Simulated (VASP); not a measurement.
The system is Cd.

```
Cd
1.0
     2.97887    0.00000    0.00000
    -1.48944    2.57978    0.00000
     0.00000    0.00000    5.61765
Cd
2
Direct
  0.33333 0.66667 0.25000
  0.66667 0.33333 0.75000
```

Base run:

| Item | Value |
| --- | --- |
| Program | VASP 6.6.1 |
| Functional | PBEsol |
| Potentials or basis | VASP PAW PBE potentials, release 64 (Cd) |
| Cutoff | 400 eV |
| k mesh | 21 × 21 × 10 |
| Occupations | fermi-dirac, width 0.05 eV |
| Spin | no spin polarisation |

Its results: band gap on the k mesh zero (bands 12 and 13 overlap by 4.37 eV); pressure -2.1 GPa.

Problem. The run is repeated on the same cell with these changes: k mesh from 21 × 21 × 10 to 5 × 5 × 2. What comes out?

Solution. Band gap on the k mesh zero (bands 12 and 13 overlap by 2.97 eV); pressure -1.7 GPa.

Caveats: some runs use coarse meshes; the PAW data sets were made with another functional, which shifts forces and pressure a little.

Run times: of two timed runs behind this (inputs of 2 atoms), the shorter took 6.9 s of wall time and the longer 1.9 min, on one MPI rank of Intel Xeon (Emerald Rapids) or Intel Xeon 8481C. Launch command: `mpirun -np 1 vasp_std > vasp.out`. The hosts were shared with other jobs.
